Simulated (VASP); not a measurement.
Here is a VASP 6.6.1 calculation.

The input INCAR:

```
PREC = Accurate
ENCUT = 680
EDIFF = 1E-6
ISMEAR = 0
SIGMA = 0.05
LREAL = False
LASPH = True
NELM = 200
ALGO = Normal
ISIF = 2
LWAVE = False
LCHARG = False
ISPIN = 2
MAGMOM = 3.88 0
LORBIT = 11
LMAXMIX = 4
NBANDS = 26
GGA_COMPAT = False
```

File KPOINTS:

```
Automatic mesh
0
Gamma
  12 12 12
```

File POSCAR:

```
MnAs
1.0
    0.0000000000      2.8299541856      2.8299541856
    2.8299541856      0.0000000000      2.8299541856
    2.8299541856      2.8299541856      0.0000000000
Mn As
1 1
Direct
    0.0000000000      0.0000000000      0.0000000000
    0.2500000000      0.2500000000      0.2500000000
```

Potentials or basis: VASP PAW LDA potentials, release 64 (Mn_sv, As_d).

Launch:

```console
$ cat potpaw_LDA.64/Mn_sv/POTCAR potpaw_LDA.64/As_d/POTCAR > POTCAR
$ mpirun -np 1 vasp_std > vasp.out
```

Predict the pressure.

-7.9 GPa.

Predict the site moments.

Mn +3.19; As -0.17 μB.

What does it give for the net moment?

3.43 μB per cell.

Caveat: the cell stands under tension; a cell with one magnetic atom can't hold antiferromagnetic order, which such compounds often take.

The LDA single point behind this (2 atoms in its input) took 4.4 min (wall time) on one MPI rank of Intel Xeon Platinum 8259CL (Skylake/Cascade Lake). The host was shared with other jobs, which can slow a run.
